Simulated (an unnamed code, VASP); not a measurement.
HC20 in VASP and in the unnamed code

Contents of INCAR:

```
  PREC = Accurate
  ENCUT = 520
  EDIFF = 1E-6
  ISMEAR = 0
  SIGMA = 0.1
  LREAL = Auto
  LASPH = True
  NELM = 60
  ALGO = Fast
  ISIF = 2
  LWAVE = False
  LCHARG = False
  LDIPOL = True
  IDIPOL = 3
  DIPOL = 0.5 0.5 0.303
  GGA = PE
  IVDW = 12
  NBANDS = 56
```

Contents of KPOINTS:

```
regular mesh
0
Gamma
  6 4 1
```

File POSCAR:

```
HC20
1.0
    4.9292027291      0.0000000000      0.0000000000
    0.0000000000      6.8054113579      0.0000000000
    0.0000000000      0.0000000000     22.2346643469
C H
20 1
Direct
    0.3122885183      0.2500141188      0.1798992752
    0.8122885183      0.2500141188      0.1798992752
    0.0622635010      0.2500141188      0.2119095571
    0.5622635010      0.2500141188      0.2119095571
    0.1871989222      0.7499858812      0.2279080302
    0.6871989222      0.7499858812      0.2279080302
    0.4371739048      0.7499858812      0.2599183120
    0.9371739048      0.7499858812      0.2599183120
    0.0621093260      0.2500141188      0.2759167852
    0.5621093260      0.2500141188      0.2759167852
    0.3120409925      0.2500133946      0.3071026518
    0.8120409925      0.2500133946      0.3071026518
    0.4371093881      0.7499905632      0.3309339292
    0.9371093881      0.7499905632      0.3309339292
    0.1866551682      0.7499900467      0.3565506911
    0.6866551682      0.7499900467      0.3565506911
    0.3119519864      0.2500147752      0.3740490919
    0.8119519864      0.2500147752      0.3740490919
    0.0621664184      0.2500173699      0.4018349100
    0.5621664184      0.2500173699      0.4018349100
    0.3121664184      0.5833507033      0.5142719570
```

Input for the unnamed code:

```yaml
crystal:
  lattice:
    - [4.9292027291, 0.0, 0.0]
    - [0.0, 6.8054113579, 0.0]
    - [0.0, 0.0, 22.2346643469]
  atoms:
    - { symbol: C, position: [0.3122885183, 0.2500141188, 0.1798992752] }
    - { symbol: C, position: [0.8122885183, 0.2500141188, 0.1798992752] }
    - { symbol: C, position: [0.062263501, 0.2500141188, 0.2119095571] }
    - { symbol: C, position: [0.562263501, 0.2500141188, 0.2119095571] }
    - { symbol: C, position: [0.1871989222, 0.7499858812, 0.2279080302] }
    - { symbol: C, position: [0.6871989222, 0.7499858812, 0.2279080302] }
    - { symbol: C, position: [0.4371739048, 0.7499858812, 0.259918312] }
    - { symbol: C, position: [0.9371739048, 0.7499858812, 0.259918312] }
    - { symbol: C, position: [0.062109326, 0.2500141188, 0.2759167852] }
    - { symbol: C, position: [0.562109326, 0.2500141188, 0.2759167852] }
    - { symbol: C, position: [0.3120409925, 0.2500133946, 0.3071026518] }
    - { symbol: C, position: [0.8120409925, 0.2500133946, 0.3071026518] }
    - { symbol: C, position: [0.4371093881, 0.7499905632, 0.3309339292] }
    - { symbol: C, position: [0.9371093881, 0.7499905632, 0.3309339292] }
    - { symbol: C, position: [0.1866551682, 0.7499900467, 0.3565506911] }
    - { symbol: C, position: [0.6866551682, 0.7499900467, 0.3565506911] }
    - { symbol: C, position: [0.3119519864, 0.2500147752, 0.3740490919] }
    - { symbol: C, position: [0.8119519864, 0.2500147752, 0.3740490919] }
    - { symbol: C, position: [0.0621664184, 0.2500173699, 0.40183491] }
    - { symbol: C, position: [0.5621664184, 0.2500173699, 0.40183491] }
    - { symbol: H, position: [0.3121664184, 0.5833507033, 0.514271957] }
basis:
  ecutwfc: 420
kpoints:
  mp_grid: { grid: [6, 4, 1] }
hamiltonian:
  xc: pbe
  pseudopotentials: { kind: paw, paw: { folder: soft_1 } }
  dispersion: d3bj
scf:
  occupations: { method: gaussian, width: 0.1 }
output:
  forces: true
  eigenvalues: true
efield:
  axis: 3
  dipole_correction: true
  ramp_width: 0.04
```

Alike in both runs: task single point; functional PBE; dispersion D3(BJ); k mesh 6 × 4 × 1; occupations gaussian, width 0.1 eV; no spin polarisation.

```csv
,VASP,unnamed code
version,VASP 6.6.1,unnamed code
potentials or method,"VASP PAW PBE potentials, release 64 (C, H)","scalar-relativistic, plane waves, PAW"
plane-wave cutoff (eV),520,420
valence electrons in the cell,81,81
```

```tsv
	VASP	unnamed code	unnamed code less VASP
gap on the k mesh at the Fermi level (eV)	none	none	-
rms of the force components (eV/Å)	1.096	1.103	+0.0076
```

Atom by atom the forces differ by 0.013 eV/Å (rms over components). A gap of «none» marks a metal or a gap that the smearing closes. The unnamed code's warnings: vacuum below fermi.

Run times:

|  | VASP | unnamed code |
| --- | --- | --- |
| wall time | not given | 67 s |
| run on | 1 core | 4 threads |
| processor | virtual AMD Turin | Arm Neoverse N1 |
| launch command | `mpirun -np 1 vasp_std > vasp.out` | `dft run input.yaml --threads 4 --pin off --max-ram 12288MiB --backend cpu --events-out ev --progress --plain --runs-dir out` |

Each run was timed once on a host shared with other jobs, which can slow it. A time includes anything else that the run computed. The unnamed code was a development build.
